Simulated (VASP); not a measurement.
Si16C16O (a cell with a defect), 33 atoms in the cell. The cell holds a defect, 33 atoms: a = 7.586 Å, b = 7.586 Å, c = 7.586 Å, α = 109.47°, β = 109.47°, γ = 109.47°. 

* Program: VASP 6.6.1
* Task: relaxation of the atoms
* Functional: PBE
* Potentials or basis: VASP PAW PBE potentials, release 64 (Si, C, O)
* Cutoff: 520 eV
* k mesh: 1 × 1 × 1, shifted
* Occupations: fermi-dirac, width 0.01 eV
* Spin: no spin polarisation
* Dipole correction: no
* Charge: -2
* Further INCAR settings: LREAL = Auto; ALGO = Normal; EDIFF = 1e-07; IBRION = 2; EDIFFG = -0.02; NSW = 90; NELECT = 136.0

Potentials or basis: VASP PAW PBE potentials, release 64 (Si, C, O).

Launch:

```sh
$ cat potpaw_PBE.64/Si/POTCAR potpaw_PBE.64/C/POTCAR potpaw_PBE.64/O/POTCAR > POTCAR
$ mpirun -np 1 vasp_std > vasp.out
```

Hardware: 1 thread of Oxide Virtual Turin-like Processor, with other jobs on the host.

Q: How long does it take, and how much memory?

A: Run time: 13 min on 1 thread of Oxide Virtual Turin-like Processor (shared host), peak memory 0.42 GiB. Counts: scf iterations 107, k points 1, ion steps 12.
